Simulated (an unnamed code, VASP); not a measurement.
# Two plane-wave programs on Ag

```
Ag
1.0
     3.22511    0.00000    0.00000
     0.00000    3.22511    0.00000
     0.04838    0.00000    3.22511
Ag
2
Cartesian
  0.0000 0.0000 0.0000
  1.6367 1.6126 1.6126
```

Change from the starting cell: shear of c along a, cell held, atoms relaxed: +1.5 %.

Alike in both runs: task single point; functional PBEsol; k mesh 16 × 16 × 16; occupations gaussian, width 0.1 eV; no spin polarisation.

|  | VASP | unnamed code |
| --- | --- | --- |
| version | VASP 6.6.1 | unnamed code |
| potentials or method | VASP PAW PBE potentials, release 64 (Ag) | scalar-relativistic, plane waves, PAW |
| plane-wave cutoff (eV) | 520 | 420 |
| valence electrons in the cell | 22 | 38 |

|  | VASP | unnamed code | unnamed code less VASP |
| --- | --- | --- | --- |
| gap on the k mesh at the Fermi level (eV) | none | none | - |
| pressure (GPa) | -0.3 | 0.0 | +0.29 |
| traceless stress, the component that is largest in VASP (GPa) | -0.89 | -0.90 | -0.005 |

VASP's potentials were made for PBE, not for PBEsol. A gap of «none» marks a metal or a gap that the smearing closes. VASP's potentials hold 22 valence electrons a cell and the unnamed code's 38, so a difference there can come from the potentials and not from the codes.

Cost of the runs:

- unnamed code: 33 s of wall time on 1 thread of an Intel Xeon Platinum 8259CL (Skylake/Cascade Lake), started by `dft run input.yaml --threads 1 --pin off --max-ram 2560MiB --backend cpu --events-out ev --progress --plain --runs-dir out`.

Each time is that of a single run on a shared host, so it is rough. A time includes anything else that the run computed. The unnamed code was a development build.
